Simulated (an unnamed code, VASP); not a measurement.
**Two plane-wave programs on Sb**

```
Sb
1.0
     5.09296    0.00000    0.00000
    -2.54648    4.41063    0.00000
     0.00000    0.00000    3.03826
Sb
3
Direct
  0.00000 0.00000 0.00000
  0.33333 0.66667 0.50000
  0.66667 0.33333 0.50000
```

Alike in both runs: task single point; functional LDA; k mesh 8 × 8 × 11; occupations fermi-dirac, width 0.1 eV; no spin polarisation.

|  | VASP | unnamed code |
| --- | --- | --- |
| version | VASP 6.6.1 | unnamed code |
| potentials or method | VASP PAW LDA potentials, release 64 (Sb), cutoff 520 eV | plane waves (420 eV) with PAW, scalar-relativistic |
| valence electrons in the cell | 15 | 45 |

```tsv
	VASP	unnamed code	unnamed code less VASP
pressure (GPa)	12.2	11.8	-0.42
traceless stress, the component that is largest in VASP (GPa)	-2.29	-2.29	-0.001
```

LDA's correlation is that of Perdew and Zunger in VASP and of Perdew and Wang (1992) in the unnamed code. VASP's potentials hold 15 valence electrons a cell and the unnamed code's 45, so a difference there can come from the potentials and not from the codes.

Spin-orbit coupling is off throughout.

Time and hardware:

|  | VASP | unnamed code |
| --- | --- | --- |
| wall time | not given | 3.8 s |
| run on | 1 core | 2 threads |
| processor | AMD EPYC 7R13 | Arm Neoverse V1 |
| launch command | `mpirun -np 1 vasp_std > vasp.out` | `dft run input.yaml --threads 2 --pin off --max-ram 5120MiB --backend cpu --events-out ev --progress --plain --runs-dir out` |

Each run was timed once on a shared host, so it is rough. A run may also have computed things that aren't shown. The unnamed code was a development build.
